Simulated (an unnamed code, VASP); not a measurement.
Two plane-wave programs on MgO

File INCAR:

```
PREC     = Accurate       # precision mode
ENCUT    = 520            # plane-wave cutoff, eV
EDIFF    = 1E-6           # SCF threshold, eV
ISMEAR   = 0              # smearing method
SIGMA    = 0.05           # smearing width, eV
LREAL    = F              # projectors in reciprocal space
LASPH    = T              # aspherical terms in the spheres
NELM     = 80             # most SCF steps
ALGO     = Normal         # electronic algorithm
ISIF     = 2              # what is computed and relaxed
LWAVE    = F              # write WAVECAR
LCHARG   = F              # write CHGCAR
GGA      = PS             # functional
NBANDS   = 36             # bands
```

Contents of KPOINTS:

```
Automatic mesh
0
Gamma
  9 9 2
```

Contents of POSCAR:

```
MgO
1.0
    2.1351500000     -2.1351500000      0.0000000000
    2.1351500000      0.0000000000     -2.1351500000
   10.2726508076     10.2726508076     10.2726508076
Mg O
6 6
Direct
    0.6666666667      0.6666666667      0.0346413345
    0.0000000000      0.0000000000      0.7274680255
    0.3333333333      0.3333333333      0.1732066727
    0.6666666667      0.6666666667      0.4503373491
    0.0000000000      0.0000000000      0.3117720109
    0.3333333333      0.3333333333      0.5889026873
    0.6666666667      0.6666666667      0.2424893418
    0.0000000000      0.0000000000      0.1039240036
    0.3333333333      0.3333333333      0.3810546800
    0.6666666667      0.6666666667      0.6581853564
    1.0000000000      1.0000000000      0.5196200182
    0.3333333333      0.3333333333      0.7967506946
```

Input for the unnamed code:

```yaml
crystal:
  lattice:
    - [2.13515, -2.13515, 0.0]
    - [2.13515, 0.0, -2.13515]
    - [10.2726508076, 10.2726508076, 10.2726508076]
  atoms:
    - { symbol: Mg, position: [0.6666666667, 0.6666666667, 0.0346413345] }
    - { symbol: Mg, position: [0.0, 0.0, 0.7274680255] }
    - { symbol: Mg, position: [0.3333333333, 0.3333333333, 0.1732066727] }
    - { symbol: Mg, position: [0.6666666667, 0.6666666667, 0.4503373491] }
    - { symbol: Mg, position: [0.0, 0.0, 0.3117720109] }
    - { symbol: Mg, position: [0.3333333333, 0.3333333333, 0.5889026873] }
    - { symbol: O, position: [0.6666666667, 0.6666666667, 0.2424893418] }
    - { symbol: O, position: [0.0, 0.0, 0.1039240036] }
    - { symbol: O, position: [0.3333333333, 0.3333333333, 0.38105468] }
    - { symbol: O, position: [0.6666666667, 0.6666666667, 0.6581853564] }
    - { symbol: O, position: [1.0, 1.0, 0.5196200182] }
    - { symbol: O, position: [0.3333333333, 0.3333333333, 0.7967506946] }
basis:
  ecutwfc: 420
kpoints:
  mp_grid: { grid: [9, 9, 2] }
hamiltonian:
  xc: pbesol
scf:
  occupations: { method: gaussian, width: 0.05 }
output:
  forces: true
  stress: true
  eigenvalues: true
```

Alike in both runs: task single point; functional PBEsol; k mesh 9 × 9 × 2; occupations gaussian, width 0.05 eV; no spin polarisation.

```csv
,VASP,unnamed code
version,VASP 6.6.1,unnamed code
potentials or method,"VASP PAW PBE potentials, release 64 (Mg, O)","scalar-relativistic, plane waves, PAW"
plane-wave cutoff (eV),520,420
valence electrons in the cell,48,96
```

VASP gave:

```
gap on the k mesh at the Fermi level (eV)                     : none
pressure (GPa)                                                : -5.0
traceless stress, the component that is largest in VASP (GPa) : -0.53
rms of the force components (eV/Å)                            : 0.381
```

Problem. Estimate the unnamed code's values.

Solution. gap on the k mesh at the Fermi level (eV): none; pressure (GPa): -4.6; traceless stress, the component that is largest in VASP (GPa): -0.53; rms of the force components (eV/Å): 0.384.

VASP's potentials were made for PBE, not for PBEsol. Atom by atom the forces differ by 0.005 eV/Å (rms over components). A gap of «none» marks a metal or a gap that the smearing closes. VASP's potentials hold 48 valence electrons a cell and the unnamed code's 96, so a difference there can come from the potentials and not from the codes.

Run times:

|  | unnamed code | VASP |
| --- | --- | --- |
| wall time | 4.6 s | not given |
| run on | 2 threads | 1 core |
| processor | Intel Xeon 6975P-C (Granite Rapids) | AMD EPYC 9R45 (Zen 5) |
| launch command | `dft run input.yaml --threads 2 --pin off --max-ram 5120MiB --backend cpu --events-out ev --progress --plain --runs-dir out` | `mpirun -np 1 vasp_std > vasp.out` |

Each run was timed once on a host shared with other jobs, which can slow it. A time includes anything else that the run computed. The unnamed code was a development build. These times show the scale of the cost.
